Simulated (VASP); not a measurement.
Crystal: CdPbS2.

```xyz
4
Lattice="7.0288 0.0000 0.0000 5.8454 3.9031 0.0000 5.8454 1.7722 3.4776" Properties=species:S:1:pos:R:3 pbc="T T T"
Cd    0.0000    0.0000    0.0000
Pb    9.3598    2.8377    1.7388
S    13.8765    4.2070    2.5779
S     4.8432    1.4683    0.8997
```

```yaml
Program: VASP 6.6.1
Task: relaxation of volume and atoms at fixed shape
Functional: LDA
Potentials_or_basis: VASP PAW LDA potentials, release 64 (Cd, Pb_d, S)
Cutoff: 500 eV
k_mesh: 6 × 6 × 6
Occupations: gaussian, width 0.01 eV
Spin: no spin polarisation
```

At the start: pressure -5.4 GPa; volume 23.85 Å³/atom.

Question: How do energy, volume and symmetry change on relaxing?

Answer: Over 7 steps the energy falls by 34.5 meV/atom and the volume is 21.95 Å³/atom (-8.0 %); space group R-3m (No. 166, to 0.1 Å) before and after.

Step by step:
```tsv
step	energy change (eV)	largest force (eV/Å)	pressure (GPa)	volume (Å³)
1	0.0000	0.0556	-5.35	95.41
2	-0.1113	0.0562	2.92	84.82
3	-0.1375	0.0601	0.00	87.80
4	-0.1374	0.0601	0.13	87.65
5	-0.1378	0.0383	-0.05	87.86
6	-0.1378	0.0307	-0.12	87.93
7	-0.1379	0.0088	-0.03	87.82
```

Final structure:
```xyz
4
Lattice="6.8373 0.0000 0.0000 5.6862 3.7968 0.0000 5.6862 1.7239 3.3829" Properties=species:S:1:pos:R:3 pbc="T T T"
Cd   11.3724    5.5207    3.3829
Pb    9.1049    2.7604    1.6914
S    13.4906    4.0900    2.5062
S     4.7192    1.4307    0.8767
```

The LDA cell relaxation behind this (4 atoms in its input) took 13 min of wall time on one MPI rank of Intel Xeon 8481C. Command: `mpirun -np 1 vasp_std > vasp.out`. The host was shared with other jobs.
